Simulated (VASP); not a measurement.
# Zr2O (P4_2/mnm) in VASP: relaxation of cell and atoms with PBEsol

Aim: the relaxation of cell and atoms of Zr2O with PBEsol.

All numbers are computed with VASP 6.6.1; they aren't measurements. Logs are shortened: lines on timing, memory, paths and dates and some standing lists are left out, and cuts for length are marked.

## 1. The cell of the first run

Symmetry: P4_2/mnm, No. 136, tetragonal system. The conventional cell has a = 5.367 Å, b = 5.367 Å, c = 3.245 Å, α = 90.00°, β = 90.00°, γ = 90.00°. Zr (site symmetry m2m) has 3 O at 2.18 to 2.29 Å within 2.9 Å. O (site symmetry mmm) has 6 Zr at 2.18 to 2.29 Å within 2.9 Å.

## 2. Relaxation of cell and atoms, PBEsol

INCAR reads:

```
SYSTEM = Zr2O
PREC     = Accurate       ! precision mode
ENCUT    = 600            ! plane-wave cutoff, eV
EDIFF    = 1E-6           ! SCF threshold, eV
ISMEAR   = 0              ! smearing method
SIGMA    = 0.1            ! smearing width, eV
LREAL    = .FALSE.        ! projectors in reciprocal space
LASPH    = .TRUE.         ! aspherical terms in the spheres
NELM     = 100            ! most SCF steps
ALGO     = Normal         ! electronic algorithm
ISIF     = 3              ! what is computed and relaxed
LWAVE    = .FALSE.        ! write WAVECAR
LCHARG   = .FALSE.        ! write CHGCAR
GGA      = PS             ! functional
IBRION   = 2              ! ionic algorithm
NSW      = 80             ! ionic steps
EDIFFG   = -0.01          ! ionic threshold
```

KPOINTS reads:

```
regular mesh
0
G
  8 8 12
  0 0 0
```

POSCAR reads:

```
Zr2O
1.0
    5.3668341081      0.0000000000      0.0000000000
    0.0000000000      5.3668341081      0.0000000000
    0.0000000000      0.0000000000      3.2454117909
Zr O
4 2
Direct
    0.2875669806      0.2875669806      0.0000000000
    0.7124330194      0.7124330194      0.0000000000
    0.7875669806      0.2124330194      0.5000000000
    0.2124330194      0.7875669806      0.5000000000
    0.0000000000      0.0000000000      0.0000000000
    0.5000000000      0.5000000000      0.5000000000
```

Potentials or basis: VASP PAW PBE potentials, release 64 (Zr_sv, O).

Started as:

```console
$ cat potpaw_PBE.64/Zr_sv/POTCAR potpaw_PBE.64/O/POTCAR > POTCAR
$ mpirun -np 1 vasp_std > vasp.out
```

OUTCAR:

```text
SYSTEM = Zr2O
   PREC = Accurate
   ENCUT = 600
   EDIFF = 1E-6
   ISMEAR = 0
   LREAL = .FALSE.
   LASPH = .TRUE.
   NELM = 100
   ISIF = 3
   GGA = PS
   IBRION = 2
   NSW = 80
   EDIFFG = -0.01

 ion  position               nearest neighbor table
   1  0.288  0.288  0.000-   5 2.18   6 2.29   6 2.29   4 3.16   3 3.16   4 3.16   3 3.16   4 3.16
                             4 3.16   3 3.16   3 3.16   2 3.22   2 3.84   2 3.84
   2  0.712  0.712  0.000-   5 2.18   6 2.29   6 2.29   4 3.16   3 3.16   4 3.16   3 3.16   3 3.16
                             3 3.16   4 3.16   4 3.16   1 3.22   1 3.84   1 3.84
   3  0.788  0.212  0.500-   6 2.18   5 2.29   5 2.29   2 3.16   1 3.16   2 3.16   1 3.16   2 3.16
                             2 3.16   1 3.16   1 3.16   4 3.22   4 3.84   4 3.84
   4  0.212  0.788  0.500-   6 2.18   5 2.29   5 2.29   2 3.16   1 3.16   2 3.16   1 3.16   1 3.16
                             1 3.16   2 3.16   2 3.16   3 3.22   3 3.84   3 3.84
   5  0.000  0.000  0.000-   1 2.18   2 2.18   3 2.29   4 2.29   3 2.29   4 2.29
   6  0.500  0.500  0.500-   3 2.18   4 2.18   1 2.29   2 2.29   1 2.29   2 2.29

  LATTYP: Found a simple tetragonal cell.
 ALAT       =     5.3668341081
 C/A-ratio  =     0.6047162490

  Lattice vectors:

 A1 = (   5.3668341081,   0.0000000000,   0.0000000000)
 A2 = (   0.0000000000,   5.3668341081,   0.0000000000)
 A3 = (   0.0000000000,   0.0000000000,   3.2454117909)

Analysis of symmetry for initial positions (statically):
=====================================================================
 Subroutine PRICEL returns:
 Original cell was already a primitive cell.

 Routine SETGRP: Setting up the symmetry group for a
 simple tetragonal supercell.

 Subroutine GETGRP returns: Found 16 space group operations
 (whereof  8 operations were pure point group operations)
 out of a pool of 16 trial point group operations.

The static configuration has the point symmetry D_2h.
 The point group associated with its full space group is D_4h.

Analysis of symmetry for dynamics (positions and initial velocities):
=====================================================================
 Subroutine PRICEL returns:
 Original cell was already a primitive cell.

 Routine SETGRP: Setting up the symmetry group for a
 simple tetragonal supercell.

 Subroutine GETGRP returns: Found 16 space group operations
 (whereof  8 operations were pure point group operations)
 out of a pool of 16 trial point group operations.

The dynamic configuration has the point symmetry D_2h.
 The point group associated with its full space group is D_4h.

 Subroutine INISYM returns: Found 16 space group operations
 (whereof  8 operations are pure point group operations),
 and found     1 'primitive' translations

----------------------------------------------------------------------------------------

                                     Primitive cell

  volume of cell :      93.4773

  direct lattice vectors                    reciprocal lattice vectors
     5.366834108  0.000000000  0.000000000     0.186329590  0.000000000  0.000000000
     0.000000000  5.366834108  0.000000000     0.000000000  0.186329590  0.000000000
     0.000000000  0.000000000  3.245411791     0.000000000  0.000000000  0.308127308

  length of vectors
     5.366834108  5.366834108  3.245411791     0.186329590  0.186329590  0.308127308

  position of ions in fractional coordinates (direct lattice)
     0.287566981  0.287566981  0.000000000
     0.712433019  0.712433019  0.000000000
     0.787566981  0.212433019  0.500000000
     0.212433019  0.787566981  0.500000000
     0.000000000  0.000000000  0.000000000
     0.500000000  0.500000000  0.500000000

  ion indices of the primitive-cell ions
   primitive index   ion index
                 1           1
                 2           2
                 3           3
                 4           4
                 5           5
                 6           6

----------------------------------------------------------------------------------------

 KPOINTS: regular mesh

Automatic generation of k-mesh.
 Grid dimensions read from file:
 generate k-points for:    8    8   12

 Generating k-lattice:

  Cartesian coordinates                     Fractional coordinates (reciprocal lattice)
     0.023291199  0.000000000  0.000000000     0.125000000  0.000000000  0.000000000
     0.000000000  0.023291199  0.000000000     0.000000000  0.125000000  0.000000000
     0.000000000  0.000000000  0.025677276     0.000000000  0.000000000  0.083333333

  Length of vectors
     0.023291199  0.023291199  0.025677276

  Shift w.r.t. Gamma in fractional coordinates (k-lattice)
     0.000000000  0.000000000  0.000000000

 Subroutine IBZKPT returns following result:
 ===========================================

 Found    105 irreducible k-points:

 Following reciprocal coordinates:
            Coordinates               Weight
  0.000000  0.000000  0.000000      1.000000
  0.125000  0.000000  0.000000      4.000000
  0.250000  0.000000  0.000000      4.000000
  0.375000  0.000000  0.000000      4.000000
  0.500000  0.000000  0.000000      2.000000
  0.125000  0.125000  0.000000      4.000000
[... 16 lines left out ...]
  0.375000  0.125000  0.083333     16.000000
  0.500000  0.125000  0.083333      8.000000
 [... further k-points ...]
   k-points           NKPTS =    105   k-points in BZ     NKDIM =    105   number of bands    NBANDS=     36
   number of dos      NEDOS =    301   number of ions     NIONS =      6
   total plane-waves  NPLWV =  64512
   dimension x,y,z NGX =    48 NGY =   48 NGZ =   28
   dimension x,y,z NGXF=    96 NGYF=   96 NGZF=   56
   ions per type =               4   2
   NGX,Y,Z   is equivalent  to a cutoff of  14.87, 14.87, 14.34 a.u.
   NGXF,Y,Z  is equivalent  to a cutoff of  29.74, 29.74, 28.69 a.u.
 SYSTEM =  Zr2O
   PREC   = accura    normal or accurate (medium, high low for compatibility)
   ISTART =      0    job   : 0-new  1-cont  2-samecut
   ICHARG =      2    charge: 1-file 2-atom 10-const
   ISPIN  =      1    spin polarized calculation?
   LNONCOLLINEAR =      F non collinear calculations
   LSORBIT =      F    spin-orbit coupling
   LASPH  =      T    aspherical Exc in radial PAW
   ENCUT  =  600.0 eV  44.10 Ry    6.64 a.u.  10.72 10.72  6.48*2*pi/ulx,y,z
   NELM   =    100;   NELMIN=  2; NELMDL= -5     # of ELM steps
   EDIFF  = 0.1E-05   stopping-criterion for ELM
   LREAL  =      F    real-space projection
   EDIFFG = -.1E-01   stopping-criterion for IOM
   NSW    =     80    number of steps for IOM
   IBRION =      2    ionic relax: 0-MD 1-quasi-New 2-CG
   NFREE  =      1    steps in history (QN), initial steepest desc. (CG)
   ISIF   =      3    stress and relaxation
   ISYM   =      2    0-nonsym 1-usesym 2-fastsym
   POTIM  = 0.5000    time-step for ionic-motion
   TEBEG  =    0.0;   TEEND  =   0.0 temperature during run
   PSTRESS=    0.0 pullay stress
   NELECT =      60.0000    total number of electrons
   NUPDOWN=      -1.0000    fix difference up-down
   EMIN   =  10.00;   EMAX   =-10.00  energy-range for DOS
   EFERMI =   0.00;   METHOD = LEGACY
   ISMEAR =     0;   SIGMA  =   0.10  broadening in eV -4-tet -1-fermi 0-gaus
   EFERMI_NEDOS =   21; number of points for ismear=-14 and -15
   IALGO  =     38    algorithm
   IMIX   =      4    mixing-type and parameters
     AMIX     =   0.40;   BMIX     =  1.00
     AMIX_MAG =   1.60;   BMIX_MAG =  1.00
  volume/ion in A,a.u.               =      15.58       105.14
  Fermi-wavevector in a.u.,A,eV,Ry     =   1.412179  2.668632 27.133426  1.994251
  Thomas-Fermi vector in A             =   2.533955
   LORBIT       =      0    0 simple, 1 ext, 2 COOP (PROOUT), +10 PAW based schemes
   GGA     = PS    functional components
   LHFCALC =     F    Hartree Fock is set to
   AEXX    =    0.0000 exact exchange contribution
   IVDW    =     0    specifies the selected vdW correction
   LEPSILON=     F    determine dielectric tensor
   LRPA    =     F    only Hartree local field effects (RPA)
 conjugate gradient relaxation of ions
 non-spin polarized calculation
 Gauss-broadening in eV      SIGMA  =   0.10
  energy-cutoff  :      600.00
  volume of cell :       93.48
 maximum number of plane-waves:      3148
 NGX is ok and might be reduce to    48

--------------------------------------- Ionic step        1  -------------------------------------------

 number of electron      59.9999998 magnetization

 Free energy of the ion-electron system (eV)
  ---------------------------------------------------
  ext. energy  EPLUGINS =         0.00000000
  ---------------------------------------------------
  free energy    TOTEN  =       -58.02949612 eV

  energy without entropy =      -58.01534476  energy(sigma->0) =      -58.02242044

------------------------ aborting loop because EDIFF is reached ----------------------------------------

  FORCE on cell =-STRESS in cart. coord.  units (eV):
  Direction    XX          YY          ZZ          XY          YZ          ZX
  --------------------------------------------------------------------------------------
  -------------------------------------------------------------------------------------
  Total        0.1681044      0.1681044      0.3457761      0.0000000      0.0000000      0.0000000
  in kB        2.8812662      2.8812662      5.9265154      0.0000000      0.0000000      0.0000000
  external PRESSURE =       3.8963493 kB  Pullay stress =       0.0000000 kB
[... 105 lines left out ...]
  energy  without entropy=      -58.0172587963  energy(sigma->0) =      -58.02431363

--------------------------------------- Ionic step        4  -------------------------------------------

 number of electron      59.9999999 magnetization

 Free energy of the ion-electron system (eV)
  ---------------------------------------------------
  ext. energy  EPLUGINS =         0.00000000
  ---------------------------------------------------
  free energy    TOTEN  =       -58.03255656 eV

  energy without entropy =      -58.01859213  energy(sigma->0) =      -58.02557434

 E-fermi :  10.4231     XC(G=0): -12.0041

 val. band max:       10.4082763449   @ k =   0.3750   0.3750   0.1667
 cond. band min:      10.4299451252   @ k =   0.3750   0.3750   0.3333
 fundamental gap:      0.0216687802
 Fermi energy:        10.4231136266

 k-point     1 :       0.0000    0.0000    0.0000
  band No.  band energies     occupation
      1     -38.6482      2.00000
      2     -38.4928      2.00000
      3     -38.4928      2.00000
      4     -38.4086      2.00000
      5     -18.0760      2.00000
      6     -17.0063      2.00000
[... 925 lines left out ...]
     35      12.7481      0.00000
     36      12.7481      0.00000

 [... further k-points ...]

------------------------ aborting loop because EDIFF is reached ----------------------------------------

  FORCE on cell =-STRESS in cart. coord.  units (eV):
  Direction    XX          YY          ZZ          XY          YZ          ZX
  --------------------------------------------------------------------------------------
  -------------------------------------------------------------------------------------
  Total        0.0056793      0.0056793      0.0153280     -0.0000000      0.0000000      0.0000000
  in kB        0.0971522      0.0971522      0.2622042     -0.0000000      0.0000000      0.0000000
  external PRESSURE =       0.1521695 kB  Pullay stress =       0.0000000 kB
[... 21 lines left out ...]
  FREE ENERGIE OF THE ION-ELECTRON SYSTEM (eV)
  ---------------------------------------------------
  free  energy   TOTEN  =       -58.0325565553 eV

  energy  without entropy=      -58.0185921270  energy(sigma->0) =      -58.02557434

 reached required accuracy - stopping structural energy minimisation
```

It took 13 min on 1 thread of Intel Xeon Platinum 8488C (Sapphire Rapids), shared host; peak memory 0.49 GiB.

What came out:

```
Free energy                           : -58.0326 eV
Relaxed volume                        : 15.61 Å³/atom
Relaxed cell                          : a = 5.365 Å, b = 5.365 Å, c = 3.254 Å, α = 90.00°, β = 90.00°, γ = 90.00°
Space group after relaxing (to 0.1 Å) : P4_2/mnm (No. 136)
Energy gained by relaxing             : 0.5 meV/atom
Ionic steps                           : 4
Pressure after relaxing               : 0.0 GPa
Largest force after relaxing          : 0.003 eV/Å
Band gap on the k mesh                : zero (bands 30 and 31 overlap by 0.80 eV)
```

Forces in eV/Å, atoms in the order of the input:
```
Zr  -0.002 -0.002  0.000
Zr   0.002  0.002  0.000
Zr  -0.002  0.002  0.000
Zr   0.002 -0.002  0.000
O    0.000  0.000  0.000
O    0.000  0.000  0.000
```

The path:
| step | energy change (eV) | largest force (eV/Å) | pressure (GPa) | volume (Å³) |
| --- | --- | --- | --- | --- |
| 1 | 0.0000 | 0.1200 | 0.39 | 93.48 |
| 2 | -0.0018 | 0.0537 | -0.58 | 93.99 |
| 3 | -0.0019 | 0.0606 | -0.48 | 93.94 |
| 4 | -0.0031 | 0.0033 | 0.02 | 93.66 |

Final structure:
```yaml
crystal:
  lattice:
    - [5.36476, 0.00000, 0.00000]
    - [0.00000, 5.36476, 0.00000]
    - [0.00000, 0.00000, 3.25428]
  atoms:
    - { symbol: Zr, position: [0.28905, 0.28905, 0.00000] }
    - { symbol: Zr, position: [0.71095, 0.71095, 0.00000] }
    - { symbol: Zr, position: [0.78905, 0.21095, 0.50000] }
    - { symbol: Zr, position: [0.21095, 0.78905, 0.50000] }
    - { symbol: O, position: [0.00000, 0.00000, 0.00000] }
    - { symbol: O, position: [0.50000, 0.50000, 0.50000] }
```

Levels at points of the mesh, in eV from the Fermi level:
| k point | band 28 | band 29 | band 30 | band 31 | band 32 | band 33 |
| --- | --- | --- | --- | --- | --- | --- |
| (0.00, 0.00, 0.00) | -0.64 | -0.20 | 0.20 | 0.30 | 0.51 | 0.91 |
| (0.50, 0.00, 0.00) | -1.72 | 0.14 | 0.14 | 1.03 | 1.03 | 1.14 |
| (0.50, 0.50, 0.00) | -1.75 | -0.38 | -0.38 | 0.71 | 0.71 | 1.23 |
| (0.00, 0.00, 0.50) | -1.54 | -1.50 | -1.50 | 0.94 | 0.94 | 2.39 |
| (0.50, 0.00, 0.50) | -1.36 | -1.31 | -1.31 | 0.63 | 0.63 | 2.64 |
| (0.50, 0.50, 0.50) | -1.53 | -0.96 | -0.96 | 0.57 | 0.57 | 2.32 |

Caveat: the PAW data sets were made with another functional, which shifts forces and pressure a little.

The gap in the log of VASP goes by the Fermi energy; the results here count the filled bands.